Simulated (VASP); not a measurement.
# Ga2PdS2 (P4/mmm) in VASP: a series of runs

The runs below take Ga2PdS2 through relaxation of cell and atoms, single point, with PBE.

Everything below comes from runs of VASP 6.6.1. Logs are shortened: lines on timing, memory, paths and dates and some standing lists are left out, and cuts for length are marked.

## (1) The cell of the first run

The structure is tetragonal, space group P4/mmm (No. 123). The conventional cell has a = 3.770 Å, b = 3.770 Å, c = 8.319 Å, α = 90.00°, β = 90.00°, γ = 90.00°. Within 2.3 Å of Ga (site symmetry 4mm) lie 1 S at 1.75 Å. Pd (site symmetry 4/mmm) has 2 Ga at 2.41 Å within 3.2 Å. Within 2.3 Å of S (site symmetry 4/mmm) lie 2 Ga at 1.75 Å. S (site symmetry 4/mmm) has 4 S at 2.67 Å and 8 Ga at 3.19 Å within 3.5 Å.

The cell was generated, and may not be a known phase.

## (2) Relaxation of cell and atoms, PBE

Input file INCAR:

```
SYSTEM = Ga2PdS2
PREC = Accurate
ENCUT = 500
EDIFF = 1E-7
ISMEAR = 0
SIGMA = 0.15
LREAL = .False.
LASPH = .True.
NELM = 120
ALGO = Normal
ISIF = 3
LWAVE = .False.
LCHARG = .False.
GGA = PE
IBRION = 2
NSW = 36
EDIFFG = -0.08
GGA_COMPAT = .False.
NELMIN = 4
```

Input file KPOINTS:

```
Automatic mesh
0
Gamma
  3 3 2
  0 0 0
```

Input file POSCAR:

```
Ga2PdS2
1.0
    3.7697899000      0.0000000000      0.0000000000
    0.0000000000      3.7697899000      0.0000000000
    0.0000000000      0.0000000000      8.3189901600
Ga Pd S
2 1 2
Direct
    0.0000000000      0.0000000000      0.2900916600
    0.0000000000      0.0000000000      0.7099083400
    0.0000000000      0.0000000000      0.0000000000
    0.0000000000      0.0000000000      0.5000000000
    0.5000000000      0.5000000000      0.5000000000
```

Potentials or basis: VASP PAW PBE potentials, release 64 (Ga_d, Pd, S).

Launch:

```sh
> cat potpaw_PBE.64/Ga_d/POTCAR potpaw_PBE.64/Pd/POTCAR potpaw_PBE.64/S/POTCAR > POTCAR
> mpirun -np 1 vasp_std > vasp.out
```

OUTCAR:

```text
SYSTEM = Ga2PdS2
   PREC = Accurate
   ENCUT = 500
   EDIFF = 1E-7
   ISMEAR = 0
   LREAL = .False.
   LASPH = .True.
   NELM = 120
   ISIF = 3
   GGA = PE
   IBRION = 2
   NSW = 36
   EDIFFG = -0.08
   NELMIN = 4

 ion  position               nearest neighbor table
   1  0.000  0.000  0.290-   4 1.75   3 2.41
   2  0.000  0.000  0.710-   4 1.75   3 2.41
   3  0.000  0.000  0.000-   1 2.41   2 2.41
   4  0.000  0.000  0.500-   1 1.75   2 1.75   5 2.67   5 2.67   5 2.67   5 2.67
   5  0.500  0.500  0.500-   4 2.67   4 2.67   4 2.67   4 2.67

  LATTYP: Found a simple tetragonal cell.
 ALAT       =     3.7697899000
 C/A-ratio  =     2.2067516707

  Lattice vectors:

 A1 = (   3.7697899000,   0.0000000000,   0.0000000000)
 A2 = (   0.0000000000,   3.7697899000,   0.0000000000)
 A3 = (   0.0000000000,   0.0000000000,   8.3189901600)

Analysis of symmetry for initial positions (statically):
=====================================================================
 Subroutine PRICEL returns:
 Original cell was already a primitive cell.

 Routine SETGRP: Setting up the symmetry group for a
 simple tetragonal supercell.

 Subroutine GETGRP returns: Found 16 space group operations
 (whereof 16 operations were pure point group operations)
 out of a pool of 16 trial point group operations.

The static configuration has the point symmetry D_4h.

Analysis of symmetry for dynamics (positions and initial velocities):
=====================================================================
 Subroutine PRICEL returns:
 Original cell was already a primitive cell.

 Routine SETGRP: Setting up the symmetry group for a
 simple tetragonal supercell.

 Subroutine GETGRP returns: Found 16 space group operations
 (whereof 16 operations were pure point group operations)
 out of a pool of 16 trial point group operations.

The dynamic configuration has the point symmetry D_4h.

 Subroutine INISYM returns: Found 16 space group operations
 (whereof 16 operations are pure point group operations),
 and found     1 'primitive' translations

----------------------------------------------------------------------------------------

                                     Primitive cell

  volume of cell :     118.2238

  direct lattice vectors                    reciprocal lattice vectors
     3.769789900  0.000000000  0.000000000     0.265266773  0.000000000  0.000000000
     0.000000000  3.769789900  0.000000000     0.000000000  0.265266773  0.000000000
     0.000000000  0.000000000  8.318990160     0.000000000  0.000000000  0.120206898

  length of vectors
     3.769789900  3.769789900  8.318990160     0.265266773  0.265266773  0.120206898

  position of ions in fractional coordinates (direct lattice)
     0.000000000  0.000000000  0.290091660
     0.000000000  0.000000000  0.709908340
     0.000000000  0.000000000  0.000000000
     0.000000000  0.000000000  0.500000000
     0.500000000  0.500000000  0.500000000

  ion indices of the primitive-cell ions
   primitive index   ion index
                 1           1
                 2           2
                 3           3
                 4           4
                 5           5

----------------------------------------------------------------------------------------

 KPOINTS: Automatic mesh

Automatic generation of k-mesh.
 Grid dimensions read from file:
 generate k-points for:    3    3    2

 Generating k-lattice:

  Cartesian coordinates                     Fractional coordinates (reciprocal lattice)
     0.088422258  0.000000000  0.000000000     0.333333333  0.000000000  0.000000000
     0.000000000  0.088422258  0.000000000     0.000000000  0.333333333  0.000000000
     0.000000000  0.000000000  0.060103449     0.000000000  0.000000000  0.500000000

  Length of vectors
     0.088422258  0.088422258  0.060103449

  Shift w.r.t. Gamma in fractional coordinates (k-lattice)
     0.000000000  0.000000000  0.000000000

 Subroutine IBZKPT returns following result:
 ===========================================

 Found      6 irreducible k-points:

 Following reciprocal coordinates:
            Coordinates               Weight
  0.000000  0.000000  0.000000      1.000000
  0.333333  0.000000  0.000000      4.000000
  0.333333  0.333333  0.000000      4.000000
  0.000000  0.000000  0.500000      1.000000
  0.333333  0.000000  0.500000      4.000000
  0.333333  0.333333  0.500000      4.000000
   k-points           NKPTS =      6   k-points in BZ     NKDIM =      6   number of bands    NBANDS=     28
   number of dos      NEDOS =    301   number of ions     NIONS =      5
   total plane-waves  NPLWV =  50176
   dimension x,y,z NGX =    28 NGY =   28 NGZ =   64
   dimension x,y,z NGXF=    56 NGYF=   56 NGZF=  128
   ions per type =               2   1   2
   NGX,Y,Z   is equivalent  to a cutoff of  12.35, 12.35, 12.79 a.u.
   NGXF,Y,Z  is equivalent  to a cutoff of  24.70, 24.70, 25.58 a.u.
 SYSTEM =  Ga2PdS2
   PREC   = accura    normal or accurate (medium, high low for compatibility)
   ISTART =      0    job   : 0-new  1-cont  2-samecut
   ICHARG =      2    charge: 1-file 2-atom 10-const
   ISPIN  =      1    spin polarized calculation?
   LNONCOLLINEAR =      F non collinear calculations
   LSORBIT =      F    spin-orbit coupling
   LASPH  =      T    aspherical Exc in radial PAW
   ENCUT  =  500.0 eV  36.75 Ry    6.06 a.u.   6.87  6.87 15.17*2*pi/ulx,y,z
   NELM   =    120;   NELMIN=  4; NELMDL= -5     # of ELM steps
   EDIFF  = 0.1E-06   stopping-criterion for ELM
   LREAL  =      F    real-space projection
   EDIFFG = -.8E-01   stopping-criterion for IOM
   NSW    =     36    number of steps for IOM
   IBRION =      2    ionic relax: 0-MD 1-quasi-New 2-CG
   NFREE  =      1    steps in history (QN), initial steepest desc. (CG)
   ISIF   =      3    stress and relaxation
   ISYM   =      2    0-nonsym 1-usesym 2-fastsym
   POTIM  = 0.5000    time-step for ionic-motion
   TEBEG  =    0.0;   TEEND  =   0.0 temperature during run
   PSTRESS=    0.0 pullay stress
   NELECT =      48.0000    total number of electrons
   NUPDOWN=      -1.0000    fix difference up-down
   EMIN   =  10.00;   EMAX   =-10.00  energy-range for DOS
   EFERMI =   0.00;   METHOD = LEGACY
   ISMEAR =     0;   SIGMA  =   0.15  broadening in eV -4-tet -1-fermi 0-gaus
   EFERMI_NEDOS =   21; number of points for ismear=-14 and -15
   IALGO  =     38    algorithm
   IMIX   =      4    mixing-type and parameters
     AMIX     =   0.40;   BMIX     =  1.00
     AMIX_MAG =   1.60;   BMIX_MAG =  1.00
  volume/ion in A,a.u.               =      23.64       159.56
  Fermi-wavevector in a.u.,A,eV,Ry     =   1.212235  2.290793 19.993959  1.469515
  Thomas-Fermi vector in A             =   2.347726
   LORBIT       =      0    0 simple, 1 ext, 2 COOP (PROOUT), +10 PAW based schemes
   GGA     = PE    functional components
   LHFCALC =     F    Hartree Fock is set to
   AEXX    =    0.0000 exact exchange contribution
   IVDW    =     0    specifies the selected vdW correction
   LEPSILON=     F    determine dielectric tensor
   LRPA    =     F    only Hartree local field effects (RPA)
 conjugate gradient relaxation of ions
 non-spin polarized calculation
 Gauss-broadening in eV      SIGMA  =   0.15
  energy-cutoff  :      500.00
  volume of cell :      118.22
 maximum number of plane-waves:      3015
 NGX is ok and might be reduce to    28

--------------------------------------- Ionic step        1  -------------------------------------------

 number of electron      48.0000016 magnetization

 Free energy of the ion-electron system (eV)
  ---------------------------------------------------
  ext. energy  EPLUGINS =         0.00000000
  ---------------------------------------------------
  free energy    TOTEN  =       -10.59391828 eV

  energy without entropy =      -10.54102905  energy(sigma->0) =      -10.56747366

------------------------ aborting loop because EDIFF is reached ----------------------------------------

  FORCE on cell =-STRESS in cart. coord.  units (eV):
  Direction    XX          YY          ZZ          XY          YZ          ZX
  --------------------------------------------------------------------------------------
  -------------------------------------------------------------------------------------
  Total        2.2472130      2.2472130     56.3597290      0.0000000     -0.0000000      0.0000000
  in kB       30.4543908     30.4543908    763.7910672      0.0000000     -0.0000000      0.0000000
  external PRESSURE =     274.8999496 kB  Pullay stress =       0.0000000 kB
[... 98 lines left out ...]
  FREE ENERGIE OF THE ION-ELECTRON SYSTEM (eV)
  ---------------------------------------------------
  free  energy   TOTEN  =       -14.3634849626 eV

  energy  without entropy=      -14.2816757471  energy(sigma->0) =      -14.32258035

[... ionic steps 4 to 13 ...]

--------------------------------------- Ionic step       14  -------------------------------------------

 number of electron      48.0000023 magnetization

------------------------ aborting loop because EDIFF is reached ----------------------------------------

  FORCE on cell =-STRESS in cart. coord.  units (eV):
  Direction    XX          YY          ZZ          XY          YZ          ZX
  --------------------------------------------------------------------------------------
  -------------------------------------------------------------------------------------
  Total       -0.0654964     -0.0654964      0.8393362      0.0000000      0.0000000      0.0000000
  in kB       -0.8810354     -0.8810354     11.2904719      0.0000000      0.0000000      0.0000000
  external PRESSURE =       3.1761337 kB  Pullay stress =       0.0000000 kB
[... 63 lines left out ...]
  energy  without entropy=      -17.0374201980  energy(sigma->0) =      -17.05993801

--------------------------------------- Ionic step       16  -------------------------------------------

 number of electron      48.0000025 magnetization

 Free energy of the ion-electron system (eV)
  ---------------------------------------------------
  ext. energy  EPLUGINS =         0.00000000
  ---------------------------------------------------
  free energy    TOTEN  =       -17.08551842 eV

  energy without entropy =      -17.04259798  energy(sigma->0) =      -17.06405820

 E-fermi :   4.1721     XC(G=0):  -9.3935

 val. band max:        4.1061947390   @ k =   0.3333   0.0000   0.5000
 cond. band min:       4.1985300003   @ k =   0.3333   0.0000   0.0000
 fundamental gap:      0.0923352614
 Fermi energy:         4.1721009485

 k-point     1 :       0.0000    0.0000    0.0000
  band No.  band energies     occupation
      1     -12.4781      2.00000
      2     -11.3613      2.00000
      3     -11.3610      2.00000
      4     -11.3149      2.00000
      5     -11.2978      2.00000
      6     -11.2977      2.00000
[... 207 lines left out ...]
  FREE ENERGIE OF THE ION-ELECTRON SYSTEM (eV)
  ---------------------------------------------------
  free  energy   TOTEN  =       -17.0855184166 eV

  energy  without entropy=      -17.0425979786  energy(sigma->0) =      -17.06405820

 reached required accuracy - stopping structural energy minimisation
```

Wall time 4.7 min (1 thread of Intel Xeon 8481C, shared host); peak memory 0.23 GiB.

Results:

| Quantity | Value |
| --- | --- |
| Free energy | -17.0855 eV |
| Relaxed volume | 23.85 Å³/atom |
| Relaxed cell | a = 3.529 Å, b = 3.529 Å, c = 9.576 Å, α = 90.00°, β = 90.00°, γ = 90.00° |
| Space group after relaxing (to 0.1 Å) | P4/mmm (No. 123) |
| Energy gained by relaxing | 1298.3 meV/atom |
| Ionic steps | 16 |
| Pressure after relaxing | -0.1 GPa |
| Largest force after relaxing | 0.023 eV/Å |
| Band gap on the k mesh | zero (bands 24 and 25 overlap by 1.59 eV) |

Forces on the atoms (eV/Å):
```
Ga   0.000  0.000  0.023
Ga   0.000  0.000 -0.023
Pd   0.000  0.000  0.000
S    0.000  0.000  0.000
S    0.000  0.000  0.000
```

The path:
```
step  energy change (eV)  largest force (eV/Å)  pressure (GPa)  volume (Å³)
   1              0.0000               17.0239           27.49       118.22
   2             -3.5696                0.1269           -6.63       190.51
   3             -3.7696                0.0192           -6.36       185.23
   4             -3.9325                0.0759           -6.20       180.79
   5             -5.5967                1.4210           -4.83       148.96
   6             -6.2970                1.0741           -0.35       133.46
   7             -6.2983                0.9789           -0.03       132.83
   8             -6.2982                1.0286           -0.19       133.15
   9             -6.4021                0.0375           -2.05       132.83
  10             -6.4022                0.0728           -1.99       132.85
  11             -6.4493                0.1880           -0.89       127.56
  12             -6.4575                0.3474           -0.20       124.64
  13             -6.4713                0.2258           -0.08       123.18
  14             -6.4889                0.0910            0.32       119.11
  15             -6.4885                0.0406           -0.47       119.38
  16             -6.4916                0.0231           -0.07       119.24
```

Final structure:
```
CELL_PARAMETERS angstrom
3.52870 0.00000 0.00000
0.00000 3.52870 0.00000
0.00000 0.00000 9.57629
ATOMIC_POSITIONS crystal
Ga 0.00000 0.00000 0.24754
Ga 0.00000 0.00000 0.75246
Pd 0.00000 0.00000 0.00000
S 0.00000 0.00000 0.50000
S 0.50000 0.50000 0.50000
```

Caveat: the k points lie up to 0.59 Å⁻¹ apart in the final cell, too coarse for converged energies and pressures of a metal; a cell axis changed by over 15 % at a fixed basis, so the end point is rough.

## (3) Single point, PBE

This run uses another cell than the first one, of 24.47 Å³/atom.

Input file INCAR:

```
PREC = Accurate ; ENCUT = 500
EDIFF = 1E-6 ; ISMEAR = 0
SIGMA = 0.15 ; LREAL = F
LASPH = T ; NELM = 120
ALGO = Normal ; ISIF = 2
LWAVE = F ; LCHARG = F
GGA = PE ; NBANDS = 32
GGA_COMPAT = F
```

Input file KPOINTS:

```
Automatic mesh
0
Gamma
  3 3 2
```

Input file POSCAR:

```
Ga2PdS2
1.0
    3.5949401400      0.0000000000      0.0000000000
    0.0000000000      3.5949401400      0.0000000000
    0.0000000000      0.0000000000      9.4687393984
Ga Pd S
2 1 2
Direct
    0.0000000000      0.0000000000      0.2499139925
    0.0000000000      0.0000000000      0.7500860075
    0.0000000000      0.0000000000      0.0000000000
    0.0000000000      0.0000000000      0.5000000000
    0.5000000000      0.5000000000      0.5000000000
```

Potentials or basis: VASP PAW PBE potentials, release 64 (Ga_d, Pd, S).

Launch:

```sh
> cat potpaw_PBE.64/Ga_d/POTCAR potpaw_PBE.64/Pd/POTCAR potpaw_PBE.64/S/POTCAR > POTCAR
> mpirun -np 1 vasp_std > vasp.out
```

Wall time 18 s (1 thread of Intel Xeon 8481C, shared host); peak memory 0.23 GiB.

The run converged. Its results:

```
Free energy            : -17.0779 eV
Pressure               : 0.0 GPa
Largest force          : 0.050 eV/Å
Band gap on the k mesh : zero (bands 24 and 25 overlap by 1.85 eV)
```

Forces on the atoms (eV/Å):
```
Ga   0.000  0.000 -0.050
Ga   0.000  0.000  0.050
Pd   0.000  0.000  0.000
S    0.000  0.000  0.000
S    0.000  0.000  0.000
```

Stress tensor (GPa, compression positive):
```
-0.45  0.00  0.00
 0.00 -0.45  0.00
 0.00  0.00  1.02
```

Levels at points of the mesh, in eV from the Fermi level:
```csv
k point,band 19,band 20,band 21,band 22,band 23,band 24,band 25,band 26,band 27,band 28
"(0.00, 0.00, 0.00)",-2.16,-2.14,-2.14,-1.26,-1.20,-1.00,2.56,2.56,3.43,4.03
"(0.00, 0.00, 0.50)",-2.16,-2.13,-2.13,-1.26,-1.03,1.42,1.58,2.57,2.57,3.43
```

Caveat: the k points lie up to 0.58 Å⁻¹ apart, too coarse for converged energies and pressures of a metal.

The gap in the log of VASP goes by the Fermi energy; the results here count the filled bands.